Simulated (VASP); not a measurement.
# Si (Fd-3m) in VASP: single point with BLYP

Aim: the single point of Si with BLYP.

All numbers are computed with VASP 6.6.1; they aren't measurements. Logs are shortened: lines on timing, memory, paths and dates and some standing lists are left out, and cuts for length are marked.

## 1. The cell of the first run

It takes space group Fd-3m (No. 227, cubic). Conventional cell: a = 5.533 Å, b = 5.533 Å, c = 5.533 Å, α = 90.00°, β = 90.00°, γ = 90.00°. Within 3.2 Å of Si (site symmetry -43m) lie 4 Si at 2.40 Å.

## 2. Single point, BLYP, non-collinear spin, zero start, spin-orbit coupling

INCAR reads:

```
PREC = Accurate ; ENCUT = 500
EDIFF = 1E-6 ; ISMEAR = -1
SIGMA = 0.05 ; LREAL = F
LASPH = T ; NELM = 200
ALGO = Normal ; ISIF = 2
LWAVE = F ; LCHARG = F
MAGMOM = 0 0 0 0 0 0 ; LORBIT = 11
LSORBIT = T ; GGA_COMPAT = F
LORBMOM = T ; GGA = B5
ALDAX = 1.0 ; AGGAX = 1.0
AGGAC = 1.0 ; ALDAC = 0.0
NBANDS = 20
```

KPOINTS reads:

```
regular mesh
0
Gamma
  7 7 7
```

POSCAR reads:

```
Si
1.0
    0.0000000000      2.7663090443      2.7663090443
    2.7663090443      0.0000000000      2.7663090443
    2.7663090443      2.7663090443      0.0000000000
Si
2
Direct
    0.5000000000      0.5000000000      0.5000000000
    0.7500000000      0.7500000000      0.7500000000
```

Potentials or basis: VASP PAW PBE potentials, release 64 (Si).

Launch:

```
$ cat potpaw_PBE.64/Si/POTCAR > POTCAR
$ mpirun -np 1 vasp_ncl > vasp.out
```

OUTCAR:

```text
PREC = Accurate
   ENCUT = 500
   EDIFF = 1E-6
   ISMEAR = -1
   LREAL = F
   LASPH = T
   NELM = 200
   ISIF = 2
   LORBIT = 11
   LSORBIT = T
   GGA = B5

 ion  position               nearest neighbor table
   1  0.500  0.500  0.500-   2 2.40   2 2.40   2 2.40   2 2.40
   2  0.750  0.750  0.750-   1 2.40   1 2.40   1 2.40   1 2.40

  LATTYP: Found a face centered cubic cell.
 ALAT       =     5.5326180886

  Lattice vectors:

 A1 = (   0.0000000000,   2.7663090443,   2.7663090443)
 A2 = (   2.7663090443,   0.0000000000,   2.7663090443)
 A3 = (   2.7663090443,   2.7663090443,   0.0000000000)

Analysis of symmetry for initial positions (statically):
=====================================================================
 Subroutine PRICEL returns:
 Original cell was already a primitive cell.

 Routine SETGRP: Setting up the symmetry group for a
 face centered cubic supercell.

 Subroutine GETGRP returns: Found 48 space group operations
 (whereof 24 operations were pure point group operations)
 out of a pool of 48 trial point group operations.

The static configuration has the point symmetry T_d .
 The point group associated with its full space group is O_h .

Analysis of symmetry for dynamics (positions and initial velocities):
=====================================================================
 Subroutine PRICEL returns:
 Original cell was already a primitive cell.

 Routine SETGRP: Setting up the symmetry group for a
 face centered cubic supercell.

 Subroutine GETGRP returns: Found 48 space group operations
 (whereof 24 operations were pure point group operations)
 out of a pool of 48 trial point group operations.

The dynamic configuration has the point symmetry T_d .
 The point group associated with its full space group is O_h .

Analysis of structural, dynamic, and magnetic symmetry:
=====================================================================
 Subroutine PRICEL returns:
 Original cell was already a primitive cell.

 Routine SETGRP: Setting up the symmetry group for a
 face centered cubic supercell.

 Subroutine GETGRP returns: Found 48 space group operations
 (whereof 24 operations were pure point group operations)
 out of a pool of 48 trial point group operations.

The overall configuration has the point symmetry T_d .
 The point group associated with its full space group is O_h .

 Subroutine INISYM returns: Found 48 space group operations
 (whereof 24 operations are pure point group operations),
 and found     1 'primitive' translations

----------------------------------------------------------------------------------------

                                     Primitive cell

  volume of cell :      42.3382

  direct lattice vectors                    reciprocal lattice vectors
     0.000000000  2.766309044  2.766309044    -0.180746255  0.180746255  0.180746255
     2.766309044  0.000000000  2.766309044     0.180746255 -0.180746255  0.180746255
     2.766309044  2.766309044  0.000000000     0.180746255  0.180746255 -0.180746255

  length of vectors
     3.912151768  3.912151768  3.912151768     0.313061697  0.313061697  0.313061697

  position of ions in fractional coordinates (direct lattice)
     0.500000000  0.500000000  0.500000000
     0.750000000  0.750000000  0.750000000

  ion indices of the primitive-cell ions
   primitive index   ion index
                 1           1
                 2           2

----------------------------------------------------------------------------------------

 KPOINTS: regular mesh

Automatic generation of k-mesh.
 Grid dimensions read from file:
 generate k-points for:    7    7    7

 Generating k-lattice:

  Cartesian coordinates                     Fractional coordinates (reciprocal lattice)
    -0.025820894  0.025820894  0.025820894     0.142857143  0.000000000  0.000000000
     0.025820894 -0.025820894  0.025820894     0.000000000  0.142857143  0.000000000
     0.025820894  0.025820894 -0.025820894     0.000000000  0.000000000  0.142857143

  Length of vectors
     0.044723100  0.044723100  0.044723100

  Shift w.r.t. Gamma in fractional coordinates (k-lattice)
     0.000000000  0.000000000  0.000000000

 Subroutine IBZKPT returns following result:
 ===========================================

 Found     20 irreducible k-points:

 Following reciprocal coordinates:
            Coordinates               Weight
  0.000000  0.000000  0.000000      1.000000
  0.142857  0.000000  0.000000      8.000000
  0.285714  0.000000  0.000000      8.000000
  0.428571  0.000000  0.000000      8.000000
  0.142857  0.142857  0.000000      6.000000
  0.285714  0.142857  0.000000     24.000000
[... 12 lines left out ...]
 -0.428571  0.428571  0.142857     24.000000
 -0.285714  0.428571  0.142857     24.000000
   k-points           NKPTS =     20   k-points in BZ     NKDIM =     20   number of bands    NBANDS=     20
[... 25 lines left out ...]
   POTIM  = 0.5000    time-step for ionic-motion
   TEBEG  =    0.0;   TEEND  =   0.0 temperature during run
   PSTRESS=    0.0 pullay stress
   NELECT =       8.0000    total number of electrons
   NUPDOWN=      -1.0000    fix difference up-down
   EMIN   =  10.00;   EMAX   =-10.00  energy-range for DOS
   EFERMI =   0.00;   METHOD = LEGACY
   ISMEAR =    -1;   SIGMA  =   0.05  broadening in eV -4-tet -1-fermi 0-gaus
   EFERMI_NEDOS =   21; number of points for ismear=-14 and -15
   IALGO  =     38    algorithm
   IMIX   =      4    mixing-type and parameters
     AMIX     =   0.40;   BMIX     =  1.00
     AMIX_MAG =   1.60;   BMIX_MAG =  1.00
  volume/ion in A,a.u.               =      21.17       142.86
  Fermi-wavevector in a.u.,A,eV,Ry     =   0.939422  1.775250 12.007332  0.882514
  Thomas-Fermi vector in A             =   2.066733
   LORBIT       =     11    0 simple, 1 ext, 2 COOP (PROOUT), +10 PAW based schemes
   GGA     = B5    functional components
   LHFCALC =     F    Hartree Fock is set to
   AEXX    =    0.0000 exact exchange contribution
   IVDW    =     0    specifies the selected vdW correction
   LEPSILON=     F    determine dielectric tensor
   LRPA    =     F    only Hartree local field effects (RPA)
  energy-cutoff  :      500.00
  volume of cell :       42.34
 maximum number of plane-waves:      2172
 NGX is ok and might be reduce to    30

 number of electron       8.0000000 magnetization       0.0000000      0.0000000      0.0000000

 number of electron       8.0000000 magnetization      -0.0000000     -0.0000000     -0.0000000

 number of electron       8.0000000 magnetization      -0.0000000      0.0000000     -0.0000000

 number of electron       8.0000000 magnetization       0.0000000     -0.0000000      0.0000000

 Free energy of the ion-electron system (eV)
  ---------------------------------------------------
  ext. energy  EPLUGINS =         0.00000000
  ---------------------------------------------------
  free energy    TOTEN  =        -9.48403143 eV

  energy without entropy =       -9.48402788  energy(sigma->0) =       -9.48402965

 E-fermi :   6.1030     XC(G=0):  -8.5399

 val. band max:        5.6895305437   @ k =   0.0000   0.0000   0.0000
 cond. band min:       6.5624098684   @ k =   0.4286   0.4286   0.0000
 fundamental gap:      0.8728793247
 Fermi energy:         6.1029812006

 k-point     1 :       0.0000    0.0000    0.0000
  band No.  band energies     occupation
      1      -5.8338      1.00000
      2      -5.8338      1.00000
      3       5.6420      0.99990
      4       5.6420      0.99990
      5       5.6895      0.99974
      6       5.6895      0.99974
[... 449 lines left out ...]
     19      15.7168      0.00000
     20      15.7168      0.00000

------------------------ aborting loop because EDIFF is reached ----------------------------------------

  FORCE on cell =-STRESS in cart. coord.  units (eV):
  Direction    XX          YY          ZZ          XY          YZ          ZX
  --------------------------------------------------------------------------------------
  -------------------------------------------------------------------------------------
  Total        0.0340170      0.0340170      0.0340170     -0.0000000     -0.0000000      0.0000000
  in kB        1.2872828      1.2872828      1.2872828     -0.0000000     -0.0000000      0.0000000
  external PRESSURE =       1.2872828 kB  Pullay stress =       0.0000000 kB

 VOLUME and BASIS-vectors are now :
 -----------------------------------------------------------------------------
  energy-cutoff  :      500.00
  volume of cell :       42.34
      direct lattice vectors                 reciprocal lattice vectors
     0.000000000  2.766309044  2.766309044    -0.180746255  0.180746255  0.180746255
     2.766309044  0.000000000  2.766309044     0.180746255 -0.180746255  0.180746255
     2.766309044  2.766309044  0.000000000     0.180746255  0.180746255 -0.180746255

 POSITION                                       TOTAL-FORCE (eV/Angst)
 -----------------------------------------------------------------------------------
      2.76631      2.76631      2.76631         0.000000      0.000000      0.000000
      4.14946      4.14946      4.14946        -0.000000     -0.000000     -0.000000
 -----------------------------------------------------------------------------------
    total drift:                                0.000000      0.000000      0.000000

  FREE ENERGIE OF THE ION-ELECTRON SYSTEM (eV)
  ---------------------------------------------------
  free  energy   TOTEN  =        -9.4840314267 eV

  energy  without entropy=       -9.4840278758  energy(sigma->0) =       -9.48402965

 orbital moment (x)

 # of ion     p       tot
 --------------------------------
  1         0.000   0.000
  2        -0.000  -0.000
 --------------------------------
            0.000   0.000

 orbital moment (y)

 # of ion     p       tot
 --------------------------------
  1        -0.000  -0.000
  2         0.000   0.000
 --------------------------------
            0.000   0.000

 orbital moment (z)

 # of ion     p       tot
 --------------------------------
  1        -0.000  -0.000
  2         0.000   0.000
 --------------------------------
           -0.000  -0.000

 Spin-Orbit-Coupling matrix elements

 Ion:    1  E_soc:     -0.0003343
 l=   1
     0.0000000    -0.0000557    -0.0000557
    -0.0000557     0.0000000    -0.0000557
    -0.0000557    -0.0000557     0.0000000
 l=   2
     0.0000000     0.0000000     0.0000000     0.0000000     0.0000000
     0.0000000     0.0000000     0.0000000     0.0000000     0.0000000
     0.0000000     0.0000000     0.0000000     0.0000000     0.0000000
     0.0000000     0.0000000     0.0000000     0.0000000     0.0000000
     0.0000000     0.0000000     0.0000000     0.0000000     0.0000000
 l=   3
     0.0000000     0.0000000     0.0000000     0.0000000     0.0000000     0.0000000     0.0000000
     0.0000000     0.0000000     0.0000000     0.0000000     0.0000000     0.0000000     0.0000000
     0.0000000     0.0000000     0.0000000     0.0000000     0.0000000     0.0000000     0.0000000
     0.0000000     0.0000000     0.0000000     0.0000000     0.0000000     0.0000000     0.0000000
     0.0000000     0.0000000     0.0000000     0.0000000     0.0000000     0.0000000     0.0000000
     0.0000000     0.0000000     0.0000000     0.0000000     0.0000000     0.0000000     0.0000000
     0.0000000     0.0000000     0.0000000     0.0000000     0.0000000     0.0000000     0.0000000

 Ion:    2  E_soc:     -0.0003343
 l=   1
     0.0000000    -0.0000557    -0.0000557
    -0.0000557     0.0000000    -0.0000557
    -0.0000557    -0.0000557     0.0000000
 l=   2
     0.0000000     0.0000000     0.0000000     0.0000000     0.0000000
     0.0000000     0.0000000     0.0000000     0.0000000     0.0000000
     0.0000000     0.0000000     0.0000000     0.0000000     0.0000000
     0.0000000     0.0000000     0.0000000     0.0000000     0.0000000
     0.0000000     0.0000000     0.0000000     0.0000000     0.0000000
 l=   3
     0.0000000     0.0000000     0.0000000     0.0000000     0.0000000     0.0000000     0.0000000
     0.0000000     0.0000000     0.0000000     0.0000000     0.0000000     0.0000000     0.0000000
     0.0000000     0.0000000     0.0000000     0.0000000     0.0000000     0.0000000     0.0000000
     0.0000000     0.0000000     0.0000000     0.0000000     0.0000000     0.0000000     0.0000000
     0.0000000     0.0000000     0.0000000     0.0000000     0.0000000     0.0000000     0.0000000
     0.0000000     0.0000000     0.0000000     0.0000000     0.0000000     0.0000000     0.0000000
     0.0000000     0.0000000     0.0000000     0.0000000     0.0000000     0.0000000     0.0000000

 total charge

# of ion       s       p       d       tot
------------------------------------------
    1        0.753   0.916   0.000   1.669
    2        0.753   0.916   0.000   1.669
--------------------------------------------------
tot          1.506   1.832   0.000   3.339

 magnetization (x)

# of ion       s       p       d       tot
------------------------------------------
    1        0.000  -0.000   0.000  -0.000
    2       -0.000  -0.000   0.000  -0.000
--------------------------------------------------
tot         -0.000  -0.000   0.000  -0.000

 magnetization (y)

# of ion       s       p       d       tot
------------------------------------------
    1        0.000   0.000   0.000   0.000
    2        0.000   0.000   0.000   0.000
--------------------------------------------------
tot          0.000   0.000   0.000   0.000

 magnetization (z)

# of ion       s       p       d       tot
------------------------------------------
    1        0.000  -0.000   0.000  -0.000
    2       -0.000   0.000   0.000  -0.000
--------------------------------------------------
tot         -0.000  -0.000   0.000  -0.000
```

Run time: 44 s. Hardware: 1 thread of Intel Xeon 8481C, shared host; peak memory 0.26 GiB.

What came out:

```
Free energy                                           : -9.4840 eV
Pressure                                              : 0.1 GPa
Net moment                                            : 0.00 μB per cell
Valence electrons inside the program's atomic spheres : Si 1.67
```

Moments on the atoms (μB; x, y, z):
```
Si  0.00 0.00 0.00
Si  0.00 0.00 0.00
```

Caveat: the PAW data sets were made with another functional, which shifts forces and pressure a little.
